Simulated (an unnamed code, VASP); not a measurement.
One calculation of Rb, two programs

```xyz
1
Lattice="-2.8060 2.8306 2.8306 2.8060 -2.7814 2.7814 2.8060 2.7814 -2.7814" Properties=species:S:1:pos:R:3 pbc="T T T"
Rb    0.0000    0.0000    0.0000
```

Change from the starting cell: strain +0.0175 x Voigt [0, 0, 0, 1, 0, 0], atoms carried along.

Alike in both runs: task single point; functional PBE; k mesh 12 × 12 × 12; occupations gaussian, width 0.15 eV; no spin polarisation.

```csv
,VASP,unnamed code
version,VASP 6.6.1,unnamed code
potentials or method,"VASP PAW PBE potentials, release 64 (Rb_sv)","scalar-relativistic, plane waves, PAW"
plane-wave cutoff (eV),520,420
valence electrons in the cell,9,9
```

```tsv
	VASP	unnamed code	unnamed code less VASP
gap on the k mesh at the Fermi level (eV)	none	none	-
pressure (GPa)	0.1	0.1	0.00
```

A gap of «none» marks a metal or a gap that the smearing closes.

Cost of the runs:

- unnamed code: 13 s of wall time on 1 thread of an Arm Neoverse V1, started by `dft run input.yaml --threads 1 --pin off --max-ram 2560MiB --backend cpu --events-out ev --progress --plain --runs-dir out`.

Each time is that of a single run on a host shared with other jobs, which can slow it. A run may also have computed things that aren't shown. The unnamed code was a development build.
